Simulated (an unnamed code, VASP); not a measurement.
YSb: VASP beside the unnamed code

```
CELL_PARAMETERS angstrom
0.00000 3.09500 3.09500
3.09500 0.00000 3.09500
3.09500 3.09500 0.00000
ATOMIC_POSITIONS crystal
Y 0.50000 0.50000 0.50000
Sb 0.00000 0.00000 0.00000
```

Alike in both runs: task relaxation of cell and atoms; functional r2SCAN; k mesh 8 × 8 × 8; no spin polarisation.

|  | VASP | unnamed code |
| --- | --- | --- |
| version | VASP 6.6.1 | unnamed code |
| potentials or method | VASP PAW PBE potentials, release 64 (Y_sv, Sb), cutoff 600 eV | plane waves, PAW |
| occupations | fermi-dirac, width 0.1 eV | fermi-dirac |
| valence electrons in the cell | 16 | 26 |

|  | VASP | unnamed code | unnamed code less VASP |
| --- | --- | --- | --- |
| relaxed volume (Å³/atom) | 29.95 | 29.92 | -0.028 |
| relaxed length of the cell vector where the two differ most in proportion (Å) | 4.392 | 4.391 | -0.0014 |

VASP's potentials were made for PBE, not for r2SCAN. VASP's potentials hold 16 valence electrons a cell and the unnamed code's 26, so a difference there can come from the potentials and not from the codes.

Spin-orbit coupling is off throughout.
